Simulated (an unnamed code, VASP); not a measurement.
**Two plane-wave programs on Mn**

File INCAR:

```
SYSTEM = Mn
  PREC = Accurate
  ENCUT = 500
  EDIFF = 1E-7
  ISMEAR = 0
  SIGMA = 0.1
  LREAL = .FALSE.
  LASPH = .TRUE.
  NELM = 200
  ALGO = Normal
  ISIF = 3
  LWAVE = .FALSE.
  LCHARG = .FALSE.
  ISPIN = 2
  MAGMOM = 1.54
  LORBIT = 11
  LMAXMIX = 4
  GGA = PE
  IBRION = 2
  NSW = 90
  EDIFFG = -0.04
  GGA_COMPAT = .FALSE.
  NELMIN = 4
```

The input KPOINTS:

```
regular mesh
0
G
  8 8 8
  0 0 0
```

The input POSCAR:

```
Mn
1.0
   -1.5300022839      1.5300022839      1.5300022839
    1.5300022839     -1.5300022839      1.5300022839
    1.5300022839      1.5300022839     -1.5300022839
Mn
1
Direct
    0.0000000000      0.0000000000      0.0000000000
```

Input for the unnamed code:

```yaml
crystal:
  lattice:
    - [-1.5300022839, 1.5300022839, 1.5300022839]
    - [1.5300022839, -1.5300022839, 1.5300022839]
    - [1.5300022839, 1.5300022839, -1.5300022839]
  atoms:
    - { symbol: Mn, position: [0.0, 0.0, 0.0], spin: 1.54 }
basis:
  ecutwfc: 420
kpoints:
  mp_grid: { grid: [8, 8, 8] }
hamiltonian:
  xc: pbe
scf:
  occupations: { method: gaussian, width: 0.1 }
  lower_state_search: "off"
output:
  forces: true
  stress: true
  eigenvalues: true
  populations: true
magnetization:
  spin_polarized: true
relax:
  adjacent_minimum: "off"
  f_tol: 0.04
  max_steps: 70
  cell: { stress_tol: 0.4 }
```

Alike in both runs: task relaxation of cell and atoms; functional PBE; k mesh 8 × 8 × 8; occupations gaussian, width 0.1 eV; collinear spin.

|  | VASP | unnamed code |
| --- | --- | --- |
| version | VASP 6.6.1 | unnamed code |
| potentials or method | VASP PAW PBE potentials, release 64 (Mn_pv), cutoff 500 eV | scalar-relativistic, plane waves, PAW |
| valence electrons in the cell | 13 | 15 |

```tsv
	VASP	unnamed code	unnamed code less VASP
gap on the k mesh at the Fermi level, each at its own relaxed structure (eV)	none	none	-
net moment per atom (μB)	0.70	0.70	-0.006
size of the moment on the site where the two differ most (μB)	0.70	0.70	-0.008
relaxed volume (Å³/atom)	10.86	10.86	+0.002
relaxed cell length with the largest relative difference (Å)	2.416	2.416	+0.0001
```

Site moments also hang on the region over which each program counts them. A gap of «none» marks a metal or a gap that the smearing closes. VASP's potentials hold 13 valence electrons a cell and the unnamed code's 15, so a difference there can come from the potentials and not from the codes.

The k mesh is coarse, so the values compare programs but aren't converged. Noted on VASP's run: the volume moved by over 15 %.
